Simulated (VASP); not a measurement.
Wanted: the native input for a VASP 6.6.1 run.

```yaml
Task: single point
Functional: r2SCAN
Dispersion: rVV10
Potentials_or_basis: VASP PAW PBE potentials, release 64 (Cd, Ga_d, H)
Cutoff: 520 eV
k_mesh: 10 × 10 × 6
Occupations: fermi-dirac, width 0.03 eV
Spin: no spin polarisation
Dipole_correction: no
Further_INCAR_settings: ALGO = Normal; EDIFF = 1e-06; NBANDS = 24
```

CdGaH5:

```
Cd Ga H
1.0
     3.08409    0.00000    0.00000
     0.00000    3.08409    0.00000
     0.00000    0.00000    6.15927
Cd Ga H
1 1 5
Direct
  0.00000 0.00000 0.50000
  0.50000 0.50000 0.00000
  0.00000 0.00000 0.00000
  0.50000 0.00000 0.71558
  0.00000 0.50000 0.71558
  0.50000 0.00000 0.28442
  0.00000 0.50000 0.28442
```

One way to write it, as run:

POSCAR

```
CdGaH5
1.0
    3.0840948503      0.0000000000      0.0000000000
    0.0000000000      3.0840948503      0.0000000000
    0.0000000000      0.0000000000      6.1592685309
Cd Ga H
1 1 5
Direct
    0.0000000000      0.0000000000      0.5000000000
    0.5000000000      0.5000000000      0.0000000000
    0.0000000000      0.0000000000      0.0000000000
    0.5000000000      0.0000000000      0.7155844228
    0.0000000000      0.5000000000      0.7155844228
    0.5000000000      0.0000000000      0.2844155772
    0.0000000000      0.5000000000      0.2844155772
```

INCAR.step1

```
  PREC = Accurate
  ENCUT = 520
  ISMEAR = -1
  SIGMA = 0.03
  LREAL = F
  LASPH = T
  NELM = 60
  NBANDS = 24
  GGA = PE
  ALGO = Normal
  EDIFF = 1E-4
  LWAVE = T
  LCHARG = F
```

INCAR.step2

```
  PREC = Accurate
  ENCUT = 520
  EDIFF = 1E-6
  ISMEAR = -1
  SIGMA = 0.03
  LREAL = F
  LASPH = T
  NELM = 60
  ALGO = Normal
  ISIF = 2
  LWAVE = F
  LCHARG = F
  METAGGA = R2SCAN
  LMIXTAU = T
  LUSE_VDW = T
  IVDW_NL = 2
  BPARAM = 11.95
  CPARAM = 0.0093
  NBANDS = 24
  ISTART = 1
```

KPOINTS

```
regular mesh
0
Gamma
  10 10 6
```

Potentials or basis: VASP PAW PBE potentials, release 64 (Cd, Ga_d, H).

Launch:

```console
$ cat potpaw_PBE.64/Cd/POTCAR potpaw_PBE.64/Ga_d/POTCAR potpaw_PBE.64/H/POTCAR > POTCAR
$ cp INCAR.step1 INCAR
$ mpirun -np 1 vasp_std > vasp.out
$ cp INCAR.step2 INCAR
$ mpirun -np 1 vasp_std > vasp.out
```

Results of the run:

* Pressure: 0.2 GPa
* Largest force: 0.064 eV/Å
* Band gap on the k mesh: zero (bands 15 and 16 overlap by 4.30 eV)

Caveat: the PAW data sets were made with another functional, which shifts forces and pressure a little.

Wall time 4.9 min on 1 thread of Intel(R) Xeon(R) Platinum 8488C (Sapphire Rapids), on a shared host, peak memory 0.37 GiB.
